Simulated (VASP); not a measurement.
# Cd (P6_3/mmc) in VASP: a series of runs

Runs on Cd. Level: PBE. Tasks: single point.

All numbers are computed with VASP 6.6.1; they aren't measurements. Logs are shortened: lines on timing, memory, paths and dates and some standing lists are left out, and cuts for length are marked.

### Step 1. The cell of the first run

The structure is hexagonal, space group P6_3/mmc (No. 194). The conventional cell has a = 3.001 Å, b = 3.001 Å, c = 5.926 Å, α = 90.00°, β = 90.00°, γ = 120.00°. Within 4.0 Å of Cd (site symmetry -6m2) lie 12 Cd at 3.00 to 3.43 Å.

### Step 2. Single point, PBE

Contents of INCAR:

```
ALGO     = Normal         # electronic algorithm
EDIFF    = 1E-7           # SCF threshold, eV
ENCUT    = 520            # plane-wave cutoff, eV
GGA      = PE             # functional
ISIF     = 2              # what is computed and relaxed
ISMEAR   = 1              # smearing method
LASPH    = True           # aspherical terms in the spheres
LCHARG   = False          # write CHGCAR
LREAL    = False          # projectors in reciprocal space
LWAVE    = False          # write WAVECAR
NBANDS   = 19             # bands
NELM     = 100            # most SCF steps
PREC     = Accurate       # precision mode
SIGMA    = 0.01           # smearing width, eV
```

Contents of KPOINTS:

```
k-points
0
Gamma
  12 12 6
```

Contents of POSCAR:

```
Cd
1.0
    3.0007103730      0.0000000000      0.0000000000
   -1.5003551865      2.5986914124      0.0000000000
    0.0000000000      0.0000000000      5.9261569577
Cd
2
Direct
    0.3333333333      0.6666666667      0.2500000000
    0.6666666667      0.3333333333      0.7500000000
```

Potentials or basis: VASP PAW PBE potentials, release 64 (Cd).

Run with:

```
$ cat potpaw_PBE.64/Cd/POTCAR > POTCAR
$ mpirun -np 1 vasp_std > vasp.out
```

OUTCAR:

```text
EDIFF = 1E-7
   ENCUT = 520
   GGA = PE
   ISIF = 2
   ISMEAR = 1
   LASPH = True
   LREAL = False
   NELM = 100
   PREC = Accurate

 ion  position               nearest neighbor table
   1  0.333  0.667  0.250-   2 3.43   2 3.43   2 3.43   2 3.43   2 3.43   2 3.43
   2  0.667  0.333  0.750-   1 3.43   1 3.43   1 3.43   1 3.43   1 3.43   1 3.43

  LATTYP: Found a hexagonal cell.
 ALAT       =     3.0007103730
 C/A-ratio  =     1.9749180098

  Lattice vectors:

 A1 = (   3.0007103730,   0.0000000000,   0.0000000000)
 A2 = (  -1.5003551865,   2.5986914124,   0.0000000000)
 A3 = (   0.0000000000,   0.0000000000,   5.9261569577)

Analysis of symmetry for initial positions (statically):
=====================================================================
 Subroutine PRICEL returns:
 Original cell was already a primitive cell.

 Routine SETGRP: Setting up the symmetry group for a
 hexagonal supercell.

 Subroutine GETGRP returns: Found 24 space group operations
 (whereof 12 operations were pure point group operations)
 out of a pool of 24 trial point group operations.

The static configuration has the point symmetry D_3d.
 The point group associated with its full space group is D_6h.

Analysis of symmetry for dynamics (positions and initial velocities):
=====================================================================
 Subroutine PRICEL returns:
 Original cell was already a primitive cell.

 Routine SETGRP: Setting up the symmetry group for a
 hexagonal supercell.

 Subroutine GETGRP returns: Found 24 space group operations
 (whereof 12 operations were pure point group operations)
 out of a pool of 24 trial point group operations.

The dynamic configuration has the point symmetry D_3d.
 The point group associated with its full space group is D_6h.

 Subroutine INISYM returns: Found 24 space group operations
 (whereof 12 operations are pure point group operations),
 and found     1 'primitive' translations

----------------------------------------------------------------------------------------

                                     Primitive cell

  volume of cell :      46.2117

  direct lattice vectors                    reciprocal lattice vectors
     3.000710373  0.000000000  0.000000000     0.333254422  0.192404530  0.000000000
    -1.500355186  2.598691412  0.000000000     0.000000000  0.384809060  0.000000000
     0.000000000  0.000000000  5.926156958     0.000000000  0.000000000  0.168743421

  length of vectors
     3.000710373  3.000710373  5.926156958     0.384809060  0.384809060  0.168743421

  position of ions in fractional coordinates (direct lattice)
     0.333333333  0.666666667  0.250000000
     0.666666667  0.333333333  0.750000000

  ion indices of the primitive-cell ions
   primitive index   ion index
                 1           1
                 2           2

----------------------------------------------------------------------------------------

 KPOINTS: k-points

Automatic generation of k-mesh.
 Grid dimensions read from file:
 generate k-points for:   12   12    6

 Generating k-lattice:

  Cartesian coordinates                     Fractional coordinates (reciprocal lattice)
     0.027771202  0.016033711  0.000000000     0.083333333  0.000000000  0.000000000
     0.000000000  0.032067422  0.000000000     0.000000000  0.083333333  0.000000000
     0.000000000  0.000000000  0.028123904     0.000000000  0.000000000  0.166666667

  Length of vectors
     0.032067422  0.032067422  0.028123904

  Shift w.r.t. Gamma in fractional coordinates (k-lattice)
     0.000000000  0.000000000  0.000000000

 Subroutine IBZKPT returns following result:
 ===========================================

 Found     76 irreducible k-points:

 Following reciprocal coordinates:
            Coordinates               Weight
  0.000000  0.000000  0.000000      1.000000
  0.083333 -0.000000  0.000000      6.000000
  0.166667  0.000000  0.000000      6.000000
  0.250000  0.000000  0.000000      6.000000
  0.333333  0.000000  0.000000      6.000000
  0.416667  0.000000  0.000000      6.000000
[... 16 lines left out ...]
  0.250000  0.000000  0.166667     12.000000
  0.333333  0.000000  0.166667     12.000000
 [... further k-points ...]
   k-points           NKPTS =     76   k-points in BZ     NKDIM =     76   number of bands    NBANDS=     19
   number of dos      NEDOS =    301   number of ions     NIONS =      2
   total plane-waves  NPLWV =  27648
   dimension x,y,z NGX =    24 NGY =   24 NGZ =   48
   dimension x,y,z NGXF=    48 NGYF=   48 NGZF=   96
   ions per type =               2
   NGX,Y,Z   is equivalent  to a cutoff of  13.30, 13.30, 13.47 a.u.
   NGXF,Y,Z  is equivalent  to a cutoff of  26.59, 26.59, 26.93 a.u.
 SYSTEM =  unknown system
   PREC   = accura    normal or accurate (medium, high low for compatibility)
   ISTART =      0    job   : 0-new  1-cont  2-samecut
   ICHARG =      2    charge: 1-file 2-atom 10-const
   ISPIN  =      1    spin polarized calculation?
   LNONCOLLINEAR =      F non collinear calculations
   LSORBIT =      F    spin-orbit coupling
   LASPH  =      T    aspherical Exc in radial PAW
   ENCUT  =  520.0 eV  38.22 Ry    6.18 a.u.   5.58  5.58 11.02*2*pi/ulx,y,z
   NELM   =    100;   NELMIN=  2; NELMDL= -5     # of ELM steps
   EDIFF  = 0.1E-06   stopping-criterion for ELM
   LREAL  =      F    real-space projection
   EDIFFG = 0.1E-05   stopping-criterion for IOM
   NSW    =      0    number of steps for IOM
   IBRION =     -1    ionic relax: 0-MD 1-quasi-New 2-CG
   NFREE  =      0    steps in history (QN), initial steepest desc. (CG)
   ISIF   =      2    stress and relaxation
   ISYM   =      2    0-nonsym 1-usesym 2-fastsym
   POTIM  = 0.5000    time-step for ionic-motion
   TEBEG  =    0.0;   TEEND  =   0.0 temperature during run
   PSTRESS=    0.0 pullay stress
   NELECT =      24.0000    total number of electrons
   NUPDOWN=      -1.0000    fix difference up-down
   EMIN   =  10.00;   EMAX   =-10.00  energy-range for DOS
   EFERMI =   0.00;   METHOD = LEGACY
   ISMEAR =     1;   SIGMA  =   0.01  broadening in eV -4-tet -1-fermi 0-gaus
   EFERMI_NEDOS =   21; number of points for ismear=-14 and -15
   IALGO  =     38    algorithm
   IMIX   =      4    mixing-type and parameters
     AMIX     =   0.40;   BMIX     =  1.00
     AMIX_MAG =   1.60;   BMIX_MAG =  1.00
  volume/ion in A,a.u.               =      23.11       155.93
  Fermi-wavevector in a.u.,A,eV,Ry     =   1.315915  2.486719 23.560298  1.731633
  Thomas-Fermi vector in A             =   2.446064
   LORBIT       =      0    0 simple, 1 ext, 2 COOP (PROOUT), +10 PAW based schemes
   GGA     = PE    functional components
   LHFCALC =     F    Hartree Fock is set to
   AEXX    =    0.0000 exact exchange contribution
   IVDW    =     0    specifies the selected vdW correction
   LEPSILON=     F    determine dielectric tensor
   LRPA    =     F    only Hartree local field effects (RPA)
 non-spin polarized calculation
 Methfessel and Paxton  Order N= 1 SIGMA  =   0.01
  energy-cutoff  :      520.00
  volume of cell :       46.21
 maximum number of plane-waves:      1271
 NGX is ok and might be reduce to    24

 number of electron      24.0000002 magnetization

 Free energy of the ion-electron system (eV)
  ---------------------------------------------------
  ext. energy  EPLUGINS =         0.00000000
  ---------------------------------------------------
  free energy    TOTEN  =        -1.50163825 eV

  energy without entropy =       -1.50157636  energy(sigma->0) =       -1.50161762

 E-fermi :   2.4416     XC(G=0): -10.6639

 val. band max:        2.4246186608   @ k =   0.2500   0.0833   0.0000
 cond. band min:       2.4431833209   @ k =   0.1667   0.0833   0.1667
 fundamental gap:      0.0185646601
 Fermi energy:         2.4415725364

 k-point     1 :       0.0000    0.0000    0.0000
  band No.  band energies     occupation
      1      -7.1951      2.00000
      2      -7.0216      2.00000
      3      -6.6350      2.00000
      4      -6.6350      2.00000
      5      -6.6011      2.00000
      6      -6.6011      2.00000
[... 11 lines left out ...]
     18      17.4194      0.00000
     19      18.1591      0.00000

 k-point     2 :       0.0833   -0.0000    0.0000
  band No.  band energies     occupation
      1      -7.1273      2.00000
      2      -6.9612      2.00000
      3      -6.6590      2.00000
      4      -6.6236      2.00000
      5      -6.5742      2.00000
      6      -6.5418      2.00000
[... 11 lines left out ...]
     18      16.7565      0.00000
     19      18.4636      0.00000

 k-point     3 :       0.1667    0.0000    0.0000
  band No.  band energies     occupation
      1      -7.0183      2.00000
      2      -6.8631      2.00000
      3      -6.7073      2.00000
      4      -6.6027      2.00000
      5      -6.4046      2.00000
      6      -6.3766      2.00000
[... 11 lines left out ...]
     18      16.1327      0.00000
     19      16.3893      0.00000

 k-point     4 :       0.2500    0.0000    0.0000
  band No.  band energies     occupation
      1      -7.0793      2.00000
      2      -6.9256      2.00000
      3      -6.5883      2.00000
      4      -6.5588      2.00000
      5      -6.4161      2.00000
      6      -6.3376      2.00000
[... 407 lines left out ...]
     18      16.2876      0.00000
     19      17.3397      0.00000

 k-point    23 :       0.2500    0.0000    0.1667
  band No.  band energies     occupation
      1      -7.0690      2.00000
      2      -6.9353      2.00000
      3      -6.6563      2.00000
      4      -6.4970      2.00000
      5      -6.4639      2.00000
      6      -6.2835      2.00000
[... 11 lines left out ...]
     18      15.1243      0.00000
     19      15.8351      0.00000

 k-point    24 :       0.3333    0.0000    0.1667
  band No.  band energies     occupation
      1      -7.1951      2.00000
      2      -7.0694      2.00000
      3      -6.7977      2.00000
      4      -6.5609      2.00000
      5      -6.3543      2.00000
      6      -6.2697      2.00000
[... 11 lines left out ...]
     18      14.0219      0.00000
     19      15.3927      0.00000

 [... further k-points ...]

------------------------ aborting loop because EDIFF is reached ----------------------------------------

  FORCE on cell =-STRESS in cart. coord.  units (eV):
  Direction    XX          YY          ZZ          XY          YZ          ZX
  --------------------------------------------------------------------------------------
  -------------------------------------------------------------------------------------
  Total        0.0836333      0.0836333     -0.0034969      0.0000000     -0.0000000     -0.0000000
  in kB        2.8995968      2.8995968     -0.1212389      0.0000000     -0.0000000     -0.0000000
  external PRESSURE =       1.8926516 kB  Pullay stress =       0.0000000 kB

 VOLUME and BASIS-vectors are now :
 -----------------------------------------------------------------------------
  energy-cutoff  :      520.00
  volume of cell :       46.21
      direct lattice vectors                 reciprocal lattice vectors
     3.000710373  0.000000000  0.000000000     0.333254422  0.192404530  0.000000000
    -1.500355186  2.598691412  0.000000000     0.000000000  0.384809060  0.000000000
     0.000000000  0.000000000  5.926156958     0.000000000  0.000000000  0.168743421

 POSITION                                       TOTAL-FORCE (eV/Angst)
 -----------------------------------------------------------------------------------
     -0.00000      1.73246      1.48154         0.000000     -0.000000      0.000000
      1.50036      0.86623      4.44462        -0.000000      0.000000      0.000000
 -----------------------------------------------------------------------------------
    total drift:                               -0.000000      0.000000     -0.000000

  FREE ENERGIE OF THE ION-ELECTRON SYSTEM (eV)
  ---------------------------------------------------
  free  energy   TOTEN  =        -1.5016382494 eV

  energy  without entropy=       -1.5015763621  energy(sigma->0) =       -1.50161762
```

Run time: 40 s. Hardware: 1 thread of Intel Xeon Platinum 8259CL at 2.50GHz (Skylake/Cascade Lake), shared host; peak memory 0.2 GiB.

What came out:

- Free energy: -1.5016 eV
- Pressure: 0.2 GPa
- Band gap on the k mesh: zero (bands 12 and 13 overlap by 4.11 eV)

Levels at points of the mesh, in eV from the Fermi level:
```csv
k point,band 9,band 10,band 11,band 12,band 13,band 14,band 15,band 16
"(0.00, 0.00, 0.00)",-8.38,-8.38,-8.33,-3.46,-2.80,9.09,13.22,14.63
"(0.50, 0.00, 0.00)",-8.09,-8.08,-1.96,-1.55,1.71,2.72,3.07,5.08
"(0.00, 0.00, 0.50)",-8.46,-8.46,-7.01,-7.01,2.93,2.93,14.94,14.94
"(0.50, 0.00, 0.50)",-8.08,-8.08,-1.23,-1.23,0.14,0.14,7.40,7.40
```

### Step 3. Single point, PBE

Contents of INCAR:

```
SYSTEM = Cd
  PREC = Accurate
  ENCUT = 520
  EDIFF = 1E-7
  ISMEAR = 1
  SIGMA = 0.03
  LREAL = .FALSE.
  LASPH = .TRUE.
  NELM = 60
  ALGO = Normal
  ISIF = 2
  LWAVE = .FALSE.
  LCHARG = .FALSE.
  GGA = PE
  NBANDS = 19
```

Contents of KPOINTS:

```
Automatic mesh
0
G
  12 12 6
  0 0 0
```

POSCAR is that of step 2.

Potentials or basis: VASP PAW PBE potentials, release 64 (Cd).

Run with:

```
$ cat potpaw_PBE.64/Cd/POTCAR > POTCAR
$ mpirun -np 1 vasp_std > vasp.out
```

OUTCAR:

```text
SYSTEM = Cd
   PREC = Accurate
   ENCUT = 520
   EDIFF = 1E-7
   ISMEAR = 1
   LREAL = .FALSE.
   LASPH = .TRUE.
   NELM = 60
   ISIF = 2
   GGA = PE

 ion  position               nearest neighbor table
   1  0.333  0.667  0.250-   2 3.43   2 3.43   2 3.43   2 3.43   2 3.43   2 3.43
   2  0.667  0.333  0.750-   1 3.43   1 3.43   1 3.43   1 3.43   1 3.43   1 3.43

  LATTYP: Found a hexagonal cell.
 ALAT       =     3.0007103730
 C/A-ratio  =     1.9749180098

  Lattice vectors:

[... 719 lines left out ...]

  FORCE on cell =-STRESS in cart. coord.  units (eV):
  Direction    XX          YY          ZZ          XY          YZ          ZX
  --------------------------------------------------------------------------------------
  -------------------------------------------------------------------------------------
  Total        0.0781787      0.0781787      0.0168341      0.0000000      0.0000000      0.0000000
  in kB        2.7104859      2.7104859      0.5836444      0.0000000      0.0000000      0.0000000
  external PRESSURE =       2.0015387 kB  Pullay stress =       0.0000000 kB

 VOLUME and BASIS-vectors are now :
 -----------------------------------------------------------------------------
  energy-cutoff  :      520.00
  volume of cell :       46.21
      direct lattice vectors                 reciprocal lattice vectors
     3.000710373  0.000000000  0.000000000     0.333254422  0.192404530  0.000000000
    -1.500355186  2.598691412  0.000000000     0.000000000  0.384809060  0.000000000
     0.000000000  0.000000000  5.926156958     0.000000000  0.000000000  0.168743421

 POSITION                                       TOTAL-FORCE (eV/Angst)
 -----------------------------------------------------------------------------------
     -0.00000      1.73246      1.48154        -0.000000     -0.000000      0.000000
      1.50036      0.86623      4.44462         0.000000      0.000000      0.000000
 -----------------------------------------------------------------------------------
    total drift:                               -0.000000      0.000000     -0.000000

  FREE ENERGIE OF THE ION-ELECTRON SYSTEM (eV)
  ---------------------------------------------------
  free  energy   TOTEN  =        -1.5017772861 eV

  energy  without entropy=       -1.5015109750  energy(sigma->0) =       -1.50168852
```

Wall time 40 s (1 thread of Intel Xeon Platinum 8259CL at 2.50GHz (Skylake/Cascade Lake), shared host); peak memory 0.2 GiB.

Results:

```
Free energy            : -1.5018 eV
Pressure               : 0.2 GPa
Band gap on the k mesh : zero (bands 12 and 13 overlap by 4.11 eV)
```

Stress tensor (GPa, compression positive):
```
0.27 0.00 0.00
0.00 0.27 0.00
0.00 0.00 0.06
```

### Step 4. Single point, PBE

Contents of INCAR:

```
SYSTEM = Cd
PREC = Accurate
ENCUT = 520
EDIFF = 1E-7
ISMEAR = 1
SIGMA = 0.1
LREAL = .FALSE.
LASPH = .TRUE.
NELM = 100
ALGO = Normal
ISIF = 2
LWAVE = .FALSE.
LCHARG = .FALSE.
GGA = PE
NBANDS = 19
```

Contents of KPOINTS:

```
regular mesh
0
G
  12 12 6
  0 0 0
```

POSCAR is that of step 3.

Run with:

```
$ cat potpaw_PBE.64/Cd/POTCAR > POTCAR
$ mpirun -np 1 vasp_std > vasp.out
```

It took 38 s on 1 thread of Intel Xeon Platinum 8259CL at 2.50GHz (Skylake/Cascade Lake), shared host; peak memory 0.2 GiB.

The run converged. Its results:

| Item | Value |
| --- | --- |
| Free energy | -1.5023 eV |
| Pressure | 0.2 GPa |
| Band gap on the k mesh | zero (bands 12 and 13 overlap by 4.11 eV) |

Levels at points of the mesh, in eV from the Fermi level:
| k point | band 9 | band 10 | band 11 | band 12 | band 13 | band 14 | band 15 | band 16 |
| --- | --- | --- | --- | --- | --- | --- | --- | --- |
| (0.00, 0.00, 0.00) | -8.38 | -8.38 | -8.33 | -3.47 | -2.81 | 9.09 | 13.22 | 14.63 |
| (0.50, 0.00, 0.00) | -8.09 | -8.08 | -1.97 | -1.55 | 1.71 | 2.72 | 3.06 | 5.08 |
| (0.00, 0.00, 0.50) | -8.46 | -8.46 | -7.01 | -7.01 | 2.93 | 2.93 | 14.93 | 14.93 |
| (0.50, 0.00, 0.50) | -8.09 | -8.09 | -1.24 | -1.24 | 0.14 | 0.14 | 7.40 | 7.40 |

(Continued in part 2 of 2.)

The gap in the log of VASP goes by the Fermi energy; the results here count the filled bands.